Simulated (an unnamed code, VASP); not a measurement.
# Two plane-wave programs on Ta

```
CELL_PARAMETERS angstrom
-1.73384 1.73384 1.73384
1.73384 -1.73384 1.73384
1.73384 1.73384 -1.73384
ATOMIC_POSITIONS crystal
Ta 0.00000 0.00000 0.00000
```

Change from the starting cell: strain +0.050 along x and y, +0.050 along z, atoms carried along.

Alike in both runs: task single point; functional r2SCAN; k mesh 20 × 20 × 20; occupations gaussian, width 0.15 eV; no spin polarisation.

```csv
,VASP,unnamed code
version,VASP 6.6.1,unnamed code
potentials or method,"VASP PAW PBE potentials, release 64 (Ta_pv)","scalar-relativistic, plane waves, PAW"
plane-wave cutoff (eV),520,500
valence electrons in the cell,11,13
```

```csv
,VASP,unnamed code,unnamed code less VASP
gap on the k mesh at the Fermi level (eV),none,none,-
pressure (GPa),-22.0,-22.3,-0.31
```

VASP's potentials were made for PBE, not for r2SCAN. A gap of «none» marks a metal or a gap that the smearing closes. VASP's potentials hold 11 valence electrons a cell and the unnamed code's 13, so a difference there can come from the potentials and not from the codes.

Spin-orbit coupling is off throughout.

How long it took:

|  | VASP | unnamed code |
| --- | --- | --- |
| wall time | not given | 9.6 s |
| run on | 1 core | 1 thread |
| processor | Intel Xeon 6975P-C (Granite Rapids) | Arm Neoverse V1 |
| launch command | `mpirun -np 1 vasp_std > vasp.out` | `dft run input.yaml --threads 1 --pin off --max-ram 2560MiB --backend cpu --events-out ev --progress --plain --runs-dir out` |

Each run was timed once on a host shared with other jobs, which can slow it. A run may also have computed things that aren't shown. The unnamed code was a development build.
